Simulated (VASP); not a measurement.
Crystal: TlBr.

```
CELL_PARAMETERS angstrom
4.03237 0.00000 0.00000
0.00000 4.03237 0.00000
0.00000 0.00000 4.03237
ATOMIC_POSITIONS crystal
Tl 0.00000 0.00000 0.00000
Br 0.50000 0.50000 0.50000
```

This cell differs from its parent crystal: volume scaled by 1.04.

Base run:

- Program: VASP 6.6.1
- Functional: PBE
- Potentials or basis: VASP PAW PBE potentials, release 64 (Tl_d, Br)
- Cutoff: 500 eV
- k mesh: 7 × 7 × 7
- Occupations: fermi-dirac, width 0.05 eV
- Spin: no spin polarisation

Its results: band gap on the k mesh 2.35 eV, direct; pressure 0.3 GPa.

Question: The run is repeated on the same cell with these changes: functional from PBE to PBEsol. What comes out?

Answer: Band gap on the k mesh 2.25 eV, direct; pressure -1.9 GPa.

PBEsol binds more tightly than PBE, so the same cell stands under less pressure.

Caveats: spin-orbit coupling is left out, which moves the levels of the heavy elements; the PAW data sets were made with another functional, which shifts forces and pressure a little (some runs).

A k mesh can miss the band edges.

Wall-clock times with 2 atoms in the input: PBEsol single point, 21 s on one MPI rank of Intel Xeon 8259CL; PBE single point, 78 s on one MPI rank of AMD EPYC 7R13 (Zen 3). Launch command: `mpirun -np 1 vasp_std > vasp.out`. This isn't a like-for-like benchmark. The hosts were shared with other jobs, which can slow a run.
